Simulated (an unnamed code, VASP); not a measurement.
# BeZnSe2 in VASP and in the unnamed code

```xyz
4
Lattice="3.8131 0.0000 0.0000 0.0000 3.8131 0.0000 0.0000 0.0000 5.4660" Properties=species:S:1:pos:R:3 pbc="T T T"
Be    0.0000    0.0000    0.0000
Se    0.0000    1.9066    1.2298
Se    1.9066    0.0000    4.2362
Zn    1.9066    1.9066    2.7330
```

Alike in both runs: task single point; functional r2SCAN; k mesh 6 × 6 × 6; no spin polarisation.

|  | VASP | unnamed code |
| --- | --- | --- |
| version | VASP 6.6.1 | unnamed code |
| potentials or method | VASP PAW PBE potentials, release 64 (Be, Se, Zn) | plane waves, PAW |
| plane-wave cutoff (eV) | 520 | 500 |
| occupations | gaussian, width 0.01 eV | fixed |
| valence electrons in the cell | 26 | 46 |

The unnamed code gave:

```
gap on the k mesh at the Fermi level (eV) : 3.02
pressure (GPa)                            : 0.0
```

Question: Estimate VASP's values.

Answer: gap on the k mesh at the Fermi level (eV): 3.02; pressure (GPa): 0.2.

VASP's potentials were made for PBE, not for r2SCAN. VASP's potentials hold 26 valence electrons a cell and the unnamed code's 46, so a difference there can come from the potentials and not from the codes.
